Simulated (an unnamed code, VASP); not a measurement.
# One calculation of WSe2, two programs

INCAR

```
  ALGO = Normal
  EDIFF = 1E-6
  ENCUT = 520
  GGA = PS
  ISIF = 2
  ISMEAR = 0
  LASPH = T
  LCHARG = F
  LREAL = F
  LWAVE = F
  NBANDS = 35
  NELM = 100
  PREC = Accurate
  SIGMA = 0.05
```

File KPOINTS:

```
k-points
0
Gamma
  9 9 2
```

File POSCAR:

```
WSe2
1.0
   -3.2711504052      0.0000000000      0.0000000000
   -1.6355752026     -2.8328993505      0.0000000000
   -2.0446325608     -1.1804691594     13.2206689562
W Se
2 4
Direct
    0.0986062233      0.0986062233      0.5633000000
    0.6402895567      0.6402895567      0.0633000000
   -0.0569837983     -0.0569837983      0.9366861811
    0.4846995350      0.4846995350      0.4366861811
    0.2541962450      0.2541962450      0.1899138189
    0.3791795783      0.3791795783      0.6899138189
```

Input for the unnamed code:

```yaml
crystal:
  lattice:
    - [-3.2711504052, 0.0, 0.0]
    - [-1.6355752026, -2.8328993505, 0.0]
    - [-2.0446325608, -1.1804691594, 13.2206689562]
  atoms:
    - { symbol: W, position: [0.0986062233, 0.0986062233, 0.5633] }
    - { symbol: W, position: [0.6402895567, 0.6402895567, 0.0633] }
    - { symbol: Se, position: [-0.0569837983, -0.0569837983, 0.9366861811] }
    - { symbol: Se, position: [0.484699535, 0.484699535, 0.4366861811] }
    - { symbol: Se, position: [0.254196245, 0.254196245, 0.1899138189] }
    - { symbol: Se, position: [0.3791795783, 0.3791795783, 0.6899138189] }
basis:
  ecutwfc: 420
kpoints:
  mp_grid: { grid: [9, 9, 2] }
hamiltonian:
  xc: pbesol
scf:
  occupations: { method: gaussian, width: 0.05 }
output:
  forces: true
  stress: true
  eigenvalues: true
```

Alike in both runs: task single point; functional PBEsol; k mesh 9 × 9 × 2; occupations gaussian, width 0.05 eV; no spin polarisation.

|  | VASP | unnamed code |
| --- | --- | --- |
| version | VASP 6.6.1 | unnamed code |
| potentials or method | VASP PAW PBE potentials, release 64 (W_sv, Se) | scalar-relativistic, plane waves, PAW |
| plane-wave cutoff (eV) | 520 | 420 |
| valence electrons in the cell | 52 | 92 |

|  | VASP | unnamed code | unnamed code less VASP |
| --- | --- | --- | --- |
| gap on the k mesh at the Fermi level (eV) | none | none | - |
| pressure (GPa) | 4.7 | 4.3 | -0.44 |
| traceless stress, the component that is largest in VASP (GPa) | 9.67 | 9.61 | -0.055 |
| rms of the force components (eV/Å) | 1.781 | 1.763 | -0.0184 |

VASP's potentials were made for PBE, not for PBEsol. Atom by atom the forces differ by 0.032 eV/Å (rms over components). A gap of «none» marks a metal or a gap that the smearing closes. With one functional, cell and mesh, what is left measures potentials, basis and numerics. VASP's potentials hold 52 valence electrons a cell and the unnamed code's 92, so a difference there can come from the potentials and not from the codes.

Spin-orbit coupling is off throughout.

Time and hardware:

- unnamed code: 17 s of wall time on 2 threads of an AMD EPYC 7R43 (Zen 3), started by `dft run input.yaml --threads 2 --pin off --max-ram 5120MiB --backend cpu --events-out ev --progress --plain --runs-dir out`.

Each run was timed once on a host shared with other jobs, which can slow it. A time includes anything else that the run computed. The unnamed code was a development build.
